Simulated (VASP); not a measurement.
# PtSe2 (P-3m1) in VASP: notebook

The runs below take PtSe2 through single point, with r2SCAN, PBE.

All numbers are computed with VASP 6.6.1; they aren't measurements. Logs are shortened: lines on timing, memory, paths and dates and some standing lists are left out, and cuts for length are marked.

## Step 1: The cell of the first run

It takes space group P-3m1 (No. 164, trigonal). The conventional cell has a = 3.729 Å, b = 3.729 Å, c = 5.277 Å, α = 90.00°, β = 90.00°, γ = 120.00°. Pt (site symmetry -3m) has 6 Se at 2.51 Å within 3.3 Å. Within 3.5 Å of Se (site symmetry 3m) lie 3 Pt at 2.51 Å and 6 Se at 3.37 to 3.44 Å.

## Step 2: Single point, r2SCAN

The input, POSCAR:

```
PtSe2
1.0
    3.7286503637      0.0000000000      0.0000000000
   -1.8643251819      3.2291059368      0.0000000000
    0.0000000000      0.0000000000      5.2771566385
Pt Se
1 2
Direct
    0.0000000000      0.0000000000      0.0000000000
    0.3333333333      0.6666666667      0.2462188963
    0.6666666667      0.3333333333      0.7537811037
```

The input, INCAR.step1:

```
PREC     = Accurate       # precision mode
ENCUT    = 550            # plane-wave cutoff, eV
ISMEAR   = -1             # smearing method
SIGMA    = 0.02           # smearing width, eV
LREAL    = False          # projectors in reciprocal space
LASPH    = True           # aspherical terms in the spheres
NELM     = 120            # most SCF steps
NBANDS   = 18             # bands
GGA      = PE             # functional
ALGO     = Normal         # electronic algorithm
EDIFF    = 1E-5           # SCF threshold, eV
LWAVE    = True           # write WAVECAR
LCHARG   = False          # write CHGCAR
GGA_COMPAT= False
```

The input, INCAR.step2:

```
PREC     = Accurate       # precision mode
ENCUT    = 550            # plane-wave cutoff, eV
EDIFF    = 1E-6           # SCF threshold, eV
ISMEAR   = -1             # smearing method
SIGMA    = 0.02           # smearing width, eV
LREAL    = False          # projectors in reciprocal space
LASPH    = True           # aspherical terms in the spheres
NELM     = 120            # most SCF steps
ALGO     = Normal         # electronic algorithm
ISIF     = 2              # what is computed and relaxed
LWAVE    = False          # write WAVECAR
LCHARG   = False          # write CHGCAR
METAGGA  = R2SCAN         # meta-GGA
LMIXTAU  = True         
NBANDS   = 18             # bands
ISTART   = 1            
GGA_COMPAT= False
```

The input, KPOINTS:

```
regular mesh
0
Gamma
  6 6 4
```

Potentials or basis: VASP PAW PBE potentials, release 64 (Pt, Se).

Run with:

```console
cat potpaw_PBE.64/Pt/POTCAR potpaw_PBE.64/Se/POTCAR > POTCAR
cp INCAR.step1 INCAR
mpirun -np 1 vasp_std > vasp.out
cp INCAR.step2 INCAR
mpirun -np 1 vasp_std > vasp.out
```

OUTCAR:

```text
PREC = Accurate
   ENCUT = 550
   EDIFF = 1E-6
   ISMEAR = -1
   LREAL = False
   LASPH = True
   NELM = 120
   ISIF = 2
   METAGGA = R2SCAN
   ISTART = 1

 ion  position               nearest neighbor table
   1  0.000  0.000  0.000-   2 2.51   3 2.51   3 2.51   2 2.51   3 2.51   2 2.51
   2  0.333  0.667  0.246-   1 2.51   1 2.51   1 2.51
   3  0.667  0.333  0.754-   1 2.51   1 2.51   1 2.51

  LATTYP: Found a hexagonal cell.
 ALAT       =     3.7286503637
 C/A-ratio  =     1.4152994043

  Lattice vectors:

 A1 = (   3.7286503637,   0.0000000000,   0.0000000000)
 A2 = (  -1.8643251819,   3.2291059368,   0.0000000000)
 A3 = (   0.0000000000,   0.0000000000,   5.2771566385)

Analysis of symmetry for initial positions (statically):
=====================================================================
 Subroutine PRICEL returns:
 Original cell was already a primitive cell.

 Routine SETGRP: Setting up the symmetry group for a
 hexagonal supercell.

 Subroutine GETGRP returns: Found 12 space group operations
 (whereof 12 operations were pure point group operations)
 out of a pool of 24 trial point group operations.

The static configuration has the point symmetry D_3d.

Analysis of symmetry for dynamics (positions and initial velocities):
=====================================================================
 Subroutine PRICEL returns:
 Original cell was already a primitive cell.

 Routine SETGRP: Setting up the symmetry group for a
 hexagonal supercell.

 Subroutine GETGRP returns: Found 12 space group operations
 (whereof 12 operations were pure point group operations)
 out of a pool of 24 trial point group operations.

The dynamic configuration has the point symmetry D_3d.

 Subroutine INISYM returns: Found 12 space group operations
 (whereof 12 operations are pure point group operations),
 and found     1 'primitive' translations

----------------------------------------------------------------------------------------

                                     Primitive cell

  volume of cell :      63.5381

  direct lattice vectors                    reciprocal lattice vectors
     3.728650364  0.000000000  0.000000000     0.268193556  0.154841622  0.000000000
    -1.864325182  3.229105937  0.000000000     0.000000000  0.309683243  0.000000000
     0.000000000  0.000000000  5.277156639     0.000000000  0.000000000  0.189495986

  length of vectors
     3.728650364  3.728650364  5.277156639     0.309683243  0.309683243  0.189495986

  position of ions in fractional coordinates (direct lattice)
     0.000000000  0.000000000  0.000000000
     0.333333333  0.666666667  0.246218896
     0.666666667  0.333333333  0.753781104

  ion indices of the primitive-cell ions
   primitive index   ion index
                 1           1
                 2           2
                 3           3

----------------------------------------------------------------------------------------

 KPOINTS: regular mesh

Automatic generation of k-mesh.
 Grid dimensions read from file:
 generate k-points for:    6    6    4

 Generating k-lattice:

  Cartesian coordinates                     Fractional coordinates (reciprocal lattice)
     0.044698926  0.025806937  0.000000000     0.166666667  0.000000000  0.000000000
     0.000000000  0.051613874  0.000000000     0.000000000  0.166666667  0.000000000
     0.000000000  0.000000000  0.047373996     0.000000000  0.000000000  0.250000000

  Length of vectors
     0.051613874  0.051613874  0.047373996

  Shift w.r.t. Gamma in fractional coordinates (k-lattice)
     0.000000000  0.000000000  0.000000000

 Subroutine IBZKPT returns following result:
 ===========================================

 Found     24 irreducible k-points:

 Following reciprocal coordinates:
            Coordinates               Weight
  0.000000  0.000000  0.000000      1.000000
  0.166667  0.000000  0.000000      6.000000
  0.333333  0.000000  0.000000      6.000000
  0.500000  0.000000  0.000000      3.000000
  0.166667  0.166667  0.000000      6.000000
  0.333333  0.166667  0.000000     12.000000
[... 16 lines left out ...]
  0.333333  0.166667  0.500000     12.000000
  0.333333  0.333333  0.500000      2.000000
   k-points           NKPTS =     24   k-points in BZ     NKDIM =     24   number of bands    NBANDS=     18
   number of dos      NEDOS =    301   number of ions     NIONS =      3
   total plane-waves  NPLWV =  36000
   dimension x,y,z NGX =    30 NGY =   30 NGZ =   40
   dimension x,y,z NGXF=    60 NGYF=   60 NGZF=   80
   ions per type =               1   2
   NGX,Y,Z   is equivalent  to a cutoff of  13.38, 13.38, 12.60 a.u.
   NGXF,Y,Z  is equivalent  to a cutoff of  26.75, 26.75, 25.20 a.u.
 SYSTEM =  unknown system
   PREC   = accura    normal or accurate (medium, high low for compatibility)
   ISTART =      1    job   : 0-new  1-cont  2-samecut
   ICHARG =      0    charge: 1-file 2-atom 10-const
   ISPIN  =      1    spin polarized calculation?
   LNONCOLLINEAR =      F non collinear calculations
   LSORBIT =      F    spin-orbit coupling
   LASPH  =      T    aspherical Exc in radial PAW
   ENCUT  =  550.0 eV  40.42 Ry    6.36 a.u.   7.13  7.13 10.09*2*pi/ulx,y,z
   NELM   =    120;   NELMIN=  2; NELMDL=  0     # of ELM steps
   EDIFF  = 0.1E-05   stopping-criterion for ELM
   LREAL  =      F    real-space projection
   EDIFFG = 0.1E-04   stopping-criterion for IOM
   NSW    =      0    number of steps for IOM
   IBRION =     -1    ionic relax: 0-MD 1-quasi-New 2-CG
   NFREE  =      0    steps in history (QN), initial steepest desc. (CG)
   ISIF   =      2    stress and relaxation
   ISYM   =      2    0-nonsym 1-usesym 2-fastsym
   POTIM  = 0.5000    time-step for ionic-motion
   TEBEG  =    0.0;   TEEND  =   0.0 temperature during run
   PSTRESS=    0.0 pullay stress
   NELECT =      22.0000    total number of electrons
   NUPDOWN=      -1.0000    fix difference up-down
   EMIN   =  10.00;   EMAX   =-10.00  energy-range for DOS
   EFERMI =   0.00;   METHOD = LEGACY
   ISMEAR =    -1;   SIGMA  =   0.02  broadening in eV -4-tet -1-fermi 0-gaus
   EFERMI_NEDOS =   21; number of points for ismear=-14 and -15
   IALGO  =     38    algorithm
   IMIX   =      4    mixing-type and parameters
     AMIX     =   0.40;   BMIX     =  1.00
     AMIX_MAG =   1.60;   BMIX_MAG =  1.00
  volume/ion in A,a.u.               =      21.18       142.93
  Fermi-wavevector in a.u.,A,eV,Ry     =   1.149576  2.172384 17.980444  1.321525
  Thomas-Fermi vector in A             =   2.286245
   LORBIT       =      0    0 simple, 1 ext, 2 COOP (PROOUT), +10 PAW based schemes
   METAGGA = R2SCAN    functional components
   LHFCALC =     F    Hartree Fock is set to
   AEXX    =    0.0000 exact exchange contribution
   IVDW    =     0    specifies the selected vdW correction
   LEPSILON=     F    determine dielectric tensor
   LRPA    =     F    only Hartree local field effects (RPA)
 non-spin polarized calculation
  energy-cutoff  :      550.00
  volume of cell :       63.54
 maximum number of plane-waves:      1890
 NGX is ok and might be reduce to    30

 number of electron      22.0000001 magnetization

 Free energy of the ion-electron system (eV)
  ---------------------------------------------------
  ext. energy  EPLUGINS =         0.00000000
  ---------------------------------------------------
  free energy    TOTEN  =       -81.47231219 eV

  energy without entropy =      -81.47151232  energy(sigma->0) =      -81.47191225

 E-fermi :   5.8966     XC(G=0): -11.0032

 val. band max:        5.5813588439   @ k =   0.0000   0.1667   0.2500
 cond. band min:       5.9247629501   @ k =   0.3333   0.3333   0.0000
 fundamental gap:      0.3434041062
 Fermi energy:         5.8965704035

 k-point     1 :       0.0000    0.0000    0.0000
  band No.  band energies     occupation
      1     -10.2456      2.00000
      2      -7.6618      2.00000
      3      -1.4408      2.00000
      4      -0.7237      2.00000
      5      -0.7237      2.00000
      6       1.6533      2.00000
[... 10 lines left out ...]
     17      13.5884      0.00000
     18      18.1575      0.00000

 k-point     2 :       0.1667    0.0000    0.0000
  band No.  band energies     occupation
      1      -9.9372      2.00000
      2      -7.7631      2.00000
      3      -1.0826      2.00000
      4      -0.5459      2.00000
      5      -0.5354      2.00000
      6       1.1759      2.00000
[... 10 lines left out ...]
     17      14.4815      0.00000
     18      15.3676      0.00000

 k-point     3 :       0.3333    0.0000    0.0000
  band No.  band energies     occupation
      1      -9.1637      2.00000
      2      -8.0090      2.00000
      3      -0.8670      2.00000
      4      -0.2095      2.00000
      5       0.0157      2.00000
      6       0.3071      2.00000
[... 10 lines left out ...]
     17      14.2545      0.00000
     18      15.3084      0.00000

 k-point     4 :       0.5000    0.0000    0.0000
  band No.  band energies     occupation
      1      -8.4153      2.00000
      2      -8.4057      2.00000
      3      -1.6519      2.00000
      4      -0.1293      2.00000
      5       0.3758      2.00000
      6       1.3532      2.00000
[... 375 lines left out ...]
      4      -0.5887      2.00000
      5       0.1432      2.00000
      6       0.8527      2.00000
[... 10 lines left out ...]
     17      14.5438      0.00000
     18      14.9710      0.00000

 k-point    23 :       0.3333    0.1667    0.5000
  band No.  band energies     occupation
      1      -8.4893      2.00000
      2      -8.2785      2.00000
      3      -1.4173      2.00000
      4      -0.6117      2.00000
      5       0.1526      2.00000
      6       0.9478      2.00000
[... 10 lines left out ...]
     17      14.5662      0.00000
     18      15.9812      0.00000

 k-point    24 :       0.3333    0.3333    0.5000
  band No.  band energies     occupation
      1      -8.2713      2.00000
      2      -8.2713      2.00000
      3      -0.6561      2.00000
      4      -0.6552      2.00000
      5      -0.6552      2.00000
      6       1.1556      2.00000
[... 10 lines left out ...]
     17      13.8221      0.00000
     18      16.2604      0.00000

------------------------ aborting loop because EDIFF is reached ----------------------------------------

  FORCE on cell =-STRESS in cart. coord.  units (eV):
  Direction    XX          YY          ZZ          XY          YZ          ZX
  --------------------------------------------------------------------------------------
  -------------------------------------------------------------------------------------
  Total        0.5917997      0.5917997      0.5402398     -0.0000000      0.0000000      0.0000000
  in kB       14.9228366     14.9228366     13.6227020     -0.0000000      0.0000000      0.0000000
  external PRESSURE =      14.4894584 kB  Pullay stress =       0.0000000 kB

 VOLUME and BASIS-vectors are now :
 -----------------------------------------------------------------------------
  energy-cutoff  :      550.00
  volume of cell :       63.54
      direct lattice vectors                 reciprocal lattice vectors
     3.728650364  0.000000000  0.000000000     0.268193556  0.154841622  0.000000000
    -1.864325182  3.229105937  0.000000000     0.000000000  0.309683243  0.000000000
     0.000000000  0.000000000  5.277156639     0.000000000  0.000000000  0.189495986

 POSITION                                       TOTAL-FORCE (eV/Angst)
 -----------------------------------------------------------------------------------
      0.00000      0.00000      0.00000         0.000000      0.000000      0.000000
     -0.00000      2.15274      1.29934        -0.000000      0.000000     -0.009464
      1.86433      1.07637      3.97782         0.000000      0.000000      0.009464
 -----------------------------------------------------------------------------------
    total drift:                                0.000000     -0.000000      0.000000

  FREE ENERGIE OF THE ION-ELECTRON SYSTEM (eV)
  ---------------------------------------------------
  free  energy   TOTEN  =       -81.4723121851 eV

  energy  without entropy=      -81.4715123202  energy(sigma->0) =      -81.47191225
```

Wall time 2.5 min (1 thread of Intel Xeon 8481C, shared host); peak memory 0.2 GiB.

What came out:

| Quantity | Value |
| --- | --- |
| Free energy | -81.4723 eV |
| Pressure | 1.4 GPa |
| Largest force | 0.009 eV/Å |
| Band gap on the k mesh | zero (bands 11 and 12 overlap by 0.02 eV) |

Forces on the atoms (eV/Å):
```
Pt   0.000  0.000  0.000
Se   0.000  0.000 -0.009
Se   0.000  0.000  0.009
```

Caveat: the PAW data sets were made with another functional, which shifts forces and pressure a little; spin-orbit coupling is left out, which moves the levels of the heavy elements.

(Continued in part 2 of 2.)

The gap in the log of VASP goes by the Fermi energy; the results here count the filled bands.